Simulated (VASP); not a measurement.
# BeCdS4 (P-3m1) in VASP: single point with PBE

Aim: the single point of BeCdS4 with PBE.

All numbers are computed with VASP 6.6.1; they aren't measurements. Logs are shortened: lines on timing, memory, paths and dates and some standing lists are left out, and cuts for length are marked.

## (1) The cell of the first run

It takes space group P-3m1 (No. 164, trigonal). Conventional cell: a = 4.275 Å, b = 4.275 Å, c = 11.014 Å, α = 90.00°, β = 90.00°, γ = 120.00°. Be (site symmetry -3m) has 2 S at 1.94 Å within 2.6 Å. Cd (site symmetry -3m) has 8 S at 3.57 to 4.73 Å and 6 Cd at 4.27 Å within 4.8 Å. Within 2.6 Å of S (site symmetry 3m) lie 1 Be at 1.94 Å and 3 S at 2.51 Å. S (site symmetry 3m) has 3 S at 2.51 Å and 3 Be at 2.87 Å within 3.3 Å.

The cell was generated, and may not be a known phase.

## (2) Single point, PBE

INCAR

```
SYSTEM = BeCdS4
PREC = Accurate
ENCUT = 600
EDIFF = 1E-6
ISMEAR = 0
SIGMA = 0.2
LREAL = .FALSE.
LASPH = .TRUE.
NELM = 120
ALGO = Normal
ISIF = 2
LWAVE = .FALSE.
LCHARG = .FALSE.
GGA = PE
NBANDS = 28
GGA_COMPAT = .FALSE.
```

KPOINTS

```
regular mesh
0
G
  4 4 2
  0 0 0
```

POSCAR

```
BeCdS4
1.0
    4.2748622636      0.0000000000      0.0000000000
   -2.1374311318      3.7021393179      0.0000000000
    0.0000000000      0.0000000000     11.0143583849
Be Cd S
1 1 4
Direct
    0.0000000000      0.0000000000      0.0000000000
    0.0000000000      0.0000000000      0.5000000000
    0.0000000000      0.0000000000      0.1760788403
    0.0000000000      0.0000000000      0.8239211597
    0.3333333333      0.6666666667      0.1337458046
    0.6666666667      0.3333333333      0.8662541954
```

Potentials or basis: VASP PAW PBE potentials, release 64 (Be, Cd, S).

Run with:

```sh
$ cat potpaw_PBE.64/Be/POTCAR potpaw_PBE.64/Cd/POTCAR potpaw_PBE.64/S/POTCAR > POTCAR
$ mpirun -np 1 vasp_std > vasp.out
```

OUTCAR:

```text
SYSTEM = BeCdS4
   PREC = Accurate
   ENCUT = 600
   EDIFF = 1E-6
   ISMEAR = 0
   LREAL = .FALSE.
   LASPH = .TRUE.
   NELM = 120
   ISIF = 2
   GGA = PE

 ion  position               nearest neighbor table
   1  0.000  0.000  0.000-   3 1.94   4 1.94
   2  0.000  0.000  0.500-
   3  0.000  0.000  0.176-   1 1.94   5 2.51   5 2.51   5 2.51
   4  0.000  0.000  0.824-   1 1.94   6 2.51   6 2.51   6 2.51
   5  0.333  0.667  0.134-   3 2.51   3 2.51   3 2.51
   6  0.667  0.333  0.866-   4 2.51   4 2.51   4 2.51

  LATTYP: Found a hexagonal cell.
 ALAT       =     4.2748622636
 C/A-ratio  =     2.5765411154

  Lattice vectors:

 A1 = (   4.2748622636,   0.0000000000,   0.0000000000)
 A2 = (  -2.1374311318,   3.7021393179,   0.0000000000)
 A3 = (   0.0000000000,   0.0000000000,  11.0143583849)

Analysis of symmetry for initial positions (statically):
=====================================================================
 Subroutine PRICEL returns:
 Original cell was already a primitive cell.

 Routine SETGRP: Setting up the symmetry group for a
 hexagonal supercell.

 Subroutine GETGRP returns: Found 12 space group operations
 (whereof 12 operations were pure point group operations)
 out of a pool of 24 trial point group operations.

The static configuration has the point symmetry D_3d.

Analysis of symmetry for dynamics (positions and initial velocities):
=====================================================================
 Subroutine PRICEL returns:
 Original cell was already a primitive cell.

 Routine SETGRP: Setting up the symmetry group for a
 hexagonal supercell.

 Subroutine GETGRP returns: Found 12 space group operations
 (whereof 12 operations were pure point group operations)
 out of a pool of 24 trial point group operations.

The dynamic configuration has the point symmetry D_3d.

 Subroutine INISYM returns: Found 12 space group operations
 (whereof 12 operations are pure point group operations),
 and found     1 'primitive' translations

----------------------------------------------------------------------------------------

                                     Primitive cell

  volume of cell :     174.3147

  direct lattice vectors                    reciprocal lattice vectors
     4.274862264  0.000000000  0.000000000     0.233925666  0.135057046  0.000000000
    -2.137431132  3.702139318  0.000000000     0.000000000  0.270114092  0.000000000
     0.000000000  0.000000000 11.014358385     0.000000000  0.000000000  0.090790581

  length of vectors
     4.274862264  4.274862264 11.014358385     0.270114092  0.270114092  0.090790581

  position of ions in fractional coordinates (direct lattice)
     0.000000000  0.000000000  0.000000000
     0.000000000  0.000000000  0.500000000
     0.000000000  0.000000000  0.176078840
     0.000000000  0.000000000  0.823921160
     0.333333333  0.666666667  0.133745805
     0.666666667  0.333333333  0.866254195

  ion indices of the primitive-cell ions
   primitive index   ion index
                 1           1
                 2           2
                 3           3
                 4           4
                 5           5
                 6           6

----------------------------------------------------------------------------------------

 KPOINTS: regular mesh

Automatic generation of k-mesh.
 Grid dimensions read from file:
 generate k-points for:    4    4    2

 Generating k-lattice:

  Cartesian coordinates                     Fractional coordinates (reciprocal lattice)
     0.058481416  0.033764261  0.000000000     0.250000000  0.000000000  0.000000000
     0.000000000  0.067528523  0.000000000     0.000000000  0.250000000  0.000000000
     0.000000000  0.000000000  0.045395291     0.000000000  0.000000000  0.500000000

  Length of vectors
     0.067528523  0.067528523  0.045395291

  Shift w.r.t. Gamma in fractional coordinates (k-lattice)
     0.000000000  0.000000000  0.000000000

 Subroutine IBZKPT returns following result:
 ===========================================

 Found      8 irreducible k-points:

 Following reciprocal coordinates:
            Coordinates               Weight
  0.000000  0.000000  0.000000      1.000000
  0.250000  0.000000  0.000000      6.000000
  0.500000  0.000000  0.000000      3.000000
  0.250000  0.250000  0.000000      6.000000
  0.000000  0.000000  0.500000      1.000000
  0.250000  0.000000  0.500000      6.000000
  0.500000  0.000000  0.500000      3.000000
  0.250000  0.250000  0.500000      6.000000
   k-points           NKPTS =      8   k-points in BZ     NKDIM =      8   number of bands    NBANDS=     28
   number of dos      NEDOS =    301   number of ions     NIONS =      6
   total plane-waves  NPLWV = 116640
   dimension x,y,z NGX =    36 NGY =   36 NGZ =   90
   dimension x,y,z NGXF=    72 NGYF=   72 NGZF=  180
   ions per type =               1   1   4
   NGX,Y,Z   is equivalent  to a cutoff of  14.00, 14.00, 13.58 a.u.
   NGXF,Y,Z  is equivalent  to a cutoff of  28.00, 28.00, 27.17 a.u.
 SYSTEM =  BeCdS4
   PREC   = accura    normal or accurate (medium, high low for compatibility)
   ISTART =      0    job   : 0-new  1-cont  2-samecut
   ICHARG =      2    charge: 1-file 2-atom 10-const
   ISPIN  =      1    spin polarized calculation?
   LNONCOLLINEAR =      F non collinear calculations
   LSORBIT =      F    spin-orbit coupling
   LASPH  =      T    aspherical Exc in radial PAW
   ENCUT  =  600.0 eV  44.10 Ry    6.64 a.u.   8.54  8.54 22.00*2*pi/ulx,y,z
   NELM   =    120;   NELMIN=  2; NELMDL= -5     # of ELM steps
   EDIFF  = 0.1E-05   stopping-criterion for ELM
   LREAL  =      F    real-space projection
   EDIFFG = 0.1E-04   stopping-criterion for IOM
   NSW    =      0    number of steps for IOM
   IBRION =     -1    ionic relax: 0-MD 1-quasi-New 2-CG
   NFREE  =      0    steps in history (QN), initial steepest desc. (CG)
   ISIF   =      2    stress and relaxation
   ISYM   =      2    0-nonsym 1-usesym 2-fastsym
   POTIM  = 0.5000    time-step for ionic-motion
   TEBEG  =    0.0;   TEEND  =   0.0 temperature during run
   PSTRESS=    0.0 pullay stress
   NELECT =      38.0000    total number of electrons
   NUPDOWN=      -1.0000    fix difference up-down
   EMIN   =  10.00;   EMAX   =-10.00  energy-range for DOS
   EFERMI =   0.00;   METHOD = LEGACY
   ISMEAR =     0;   SIGMA  =   0.20  broadening in eV -4-tet -1-fermi 0-gaus
   EFERMI_NEDOS =   21; number of points for ismear=-14 and -15
   IALGO  =     38    algorithm
   IMIX   =      4    mixing-type and parameters
     AMIX     =   0.40;   BMIX     =  1.00
     AMIX_MAG =   1.60;   BMIX_MAG =  1.00
  volume/ion in A,a.u.               =      29.05       196.06
  Fermi-wavevector in a.u.,A,eV,Ry     =   0.985276  1.861902 13.208117  0.970769
  Thomas-Fermi vector in A             =   2.116571
   LORBIT       =      0    0 simple, 1 ext, 2 COOP (PROOUT), +10 PAW based schemes
   GGA     = PE    functional components
   LHFCALC =     F    Hartree Fock is set to
   AEXX    =    0.0000 exact exchange contribution
   IVDW    =     0    specifies the selected vdW correction
   LEPSILON=     F    determine dielectric tensor
   LRPA    =     F    only Hartree local field effects (RPA)
 non-spin polarized calculation
 Gauss-broadening in eV      SIGMA  =   0.20
  energy-cutoff  :      600.00
  volume of cell :      174.31
 maximum number of plane-waves:      5869
 NGX is ok and might be reduce to    36

 number of electron      38.0000003 magnetization

 Free energy of the ion-electron system (eV)
  ---------------------------------------------------
  ext. energy  EPLUGINS =         0.00000000
  ---------------------------------------------------
  free energy    TOTEN  =       -17.92311946 eV

  energy without entropy =      -17.80729962  energy(sigma->0) =      -17.86520954

 E-fermi :   1.0873     XC(G=0):  -7.6809

 val. band max:        1.0326232792   @ k =   0.2500   0.0000   0.0000
 cond. band min:       1.0926466949   @ k =   0.2500   0.2500   0.0000
 fundamental gap:      0.0600234157
 Fermi energy:         1.0872844928

 k-point     1 :       0.0000    0.0000    0.0000
  band No.  band energies     occupation
      1     -14.1513      2.00000
      2     -13.9196      2.00000
      3      -8.9437      2.00000
      4      -8.8603      2.00000
      5      -5.9504      2.00000
      6      -5.9129      2.00000
[... 20 lines left out ...]
     27       8.0518      0.00000
     28       8.6672      0.00000

 k-point     2 :       0.2500    0.0000    0.0000
  band No.  band energies     occupation
      1     -13.7182      2.00000
      2     -13.5181      2.00000
      3     -10.0653      2.00000
      4      -9.9670      2.00000
      5      -5.9425      2.00000
      6      -5.9083      2.00000
[... 20 lines left out ...]
     27       6.0325      0.00000
     28       7.9186      0.00000

 k-point     3 :       0.5000    0.0000    0.0000
  band No.  band energies     occupation
      1     -12.9237      2.00000
      2     -12.8501      2.00000
      3     -11.3798      2.00000
      4     -11.1737      2.00000
      5      -5.9522      2.00000
      6      -5.9178      2.00000
[... 20 lines left out ...]
     27       6.0686      0.00000
     28       7.2474      0.00000

 k-point     4 :       0.2500    0.2500    0.0000
  band No.  band energies     occupation
      1     -12.9648      2.00000
      2     -12.8390      2.00000
      3     -11.2685      2.00000
      4     -11.2100      2.00000
      5      -5.9111      2.00000
      6      -5.9102      2.00000
[... 20 lines left out ...]
     27       5.7108      0.00000
     28       5.9382      0.00000

 k-point     5 :       0.0000    0.0000    0.5000
  band No.  band energies     occupation
      1     -14.1510      2.00000
      2     -13.9200      2.00000
      3      -8.9414      2.00000
      4      -8.8622      2.00000
      5      -5.9481      2.00000
      6      -5.9129      2.00000
[... 20 lines left out ...]
     27       8.0503      0.00000
     28       8.3804      0.00000

 k-point     6 :       0.2500    0.0000    0.5000
  band No.  band energies     occupation
      1     -13.7178      2.00000
      2     -13.5186      2.00000
      3     -10.0647      2.00000
      4      -9.9674      2.00000
      5      -5.9402      2.00000
      6      -5.9064      2.00000
[... 20 lines left out ...]
     27       7.0034      0.00000
     28       7.7188      0.00000

 k-point     7 :       0.5000    0.0000    0.5000
  band No.  band energies     occupation
      1     -12.9232      2.00000
      2     -12.8507      2.00000
      3     -11.3801      2.00000
      4     -11.1734      2.00000
      5      -5.9515      2.00000
      6      -5.9178      2.00000
[... 20 lines left out ...]
     27       7.0526      0.00000
     28       7.0861      0.00000

 k-point     8 :       0.2500    0.2500    0.5000
  band No.  band energies     occupation
      1     -12.9643      2.00000
      2     -12.8395      2.00000
      3     -11.2681      2.00000
      4     -11.2103      2.00000
      5      -5.9099      2.00000
      6      -5.9084      2.00000
[... 20 lines left out ...]
     27       5.9125      0.00000
     28       6.9933      0.00000

------------------------ aborting loop because EDIFF is reached ----------------------------------------

  FORCE on cell =-STRESS in cart. coord.  units (eV):
  Direction    XX          YY          ZZ          XY          YZ          ZX
  --------------------------------------------------------------------------------------
  -------------------------------------------------------------------------------------
  Total       -0.0692097     -0.0692097      0.5862767     -0.0000000      0.0000000      0.0000000
  in kB       -0.6361263     -0.6361263      5.3886393     -0.0000000      0.0000000      0.0000000
  external PRESSURE =       1.3721289 kB  Pullay stress =       0.0000000 kB

 VOLUME and BASIS-vectors are now :
 -----------------------------------------------------------------------------
  energy-cutoff  :      600.00
  volume of cell :      174.31
      direct lattice vectors                 reciprocal lattice vectors
     4.274862264  0.000000000  0.000000000     0.233925666  0.135057046  0.000000000
    -2.137431132  3.702139318  0.000000000     0.000000000  0.270114092  0.000000000
     0.000000000  0.000000000 11.014358385     0.000000000  0.000000000  0.090790581

 POSITION                                       TOTAL-FORCE (eV/Angst)
 -----------------------------------------------------------------------------------
      0.00000      0.00000      0.00000         0.000000      0.000000      0.000000
      0.00000      0.00000      5.50718         0.000000      0.000000      0.000000
      0.00000      0.00000      1.93940         0.000000      0.000000     -0.014989
      0.00000      0.00000      9.07496         0.000000     -0.000000      0.014989
     -0.00000      2.46809      1.47312         0.000000     -0.000000     -0.008516
      2.13743      1.23405      9.54123        -0.000000      0.000000      0.008516
 -----------------------------------------------------------------------------------
    total drift:                               -0.000000     -0.000000     -0.000000

  FREE ENERGIE OF THE ION-ELECTRON SYSTEM (eV)
  ---------------------------------------------------
  free  energy   TOTEN  =       -17.9231194558 eV

  energy  without entropy=      -17.8072996234  energy(sigma->0) =      -17.86520954
```

Wall time 39 s (1 thread of Intel Xeon 8481C, shared host); peak memory 0.34 GiB.

Results:

```
Free energy            : -17.9231 eV
Pressure               : 0.1 GPa
Largest force          : 0.015 eV/Å
Band gap on the k mesh : zero (bands 19 and 20 overlap by 1.51 eV)
```

Forces in eV/Å, atoms in the order of the input:
```
Be   0.000  0.000  0.000
Cd   0.000  0.000  0.000
S    0.000  0.000 -0.015
S    0.000  0.000  0.015
S    0.000  0.000 -0.009
S    0.000  0.000  0.009
```

Levels at points of the mesh, in eV from the Fermi level:
| k point | band 15 | band 16 | band 17 | band 18 | band 19 | band 20 | band 21 | band 22 | band 23 | band 24 |
| --- | --- | --- | --- | --- | --- | --- | --- | --- | --- | --- |
| (0.00, 0.00, 0.00) | -4.55 | -2.14 | -0.82 | -0.50 | -0.45 | -0.45 | -0.11 | -0.11 | 3.08 | 3.95 |
| (0.50, 0.00, 0.00) | -3.39 | -2.88 | -1.47 | -0.26 | 1.05 | 1.07 | 1.68 | 2.01 | 2.07 | 3.72 |
| (0.00, 0.00, 0.50) | -4.57 | -1.92 | -1.00 | -0.47 | -0.46 | -0.46 | -0.11 | -0.11 | 2.58 | 3.96 |
| (0.50, 0.00, 0.50) | -3.39 | -2.87 | -1.48 | -0.18 | 1.03 | 1.08 | 1.69 | 2.00 | 2.06 | 3.73 |

Caveat: the k points lie up to 0.42 Å⁻¹ apart, too coarse for converged energies and pressures of a metal.

The gap in the log of VASP goes by the Fermi energy; the results here count the filled bands.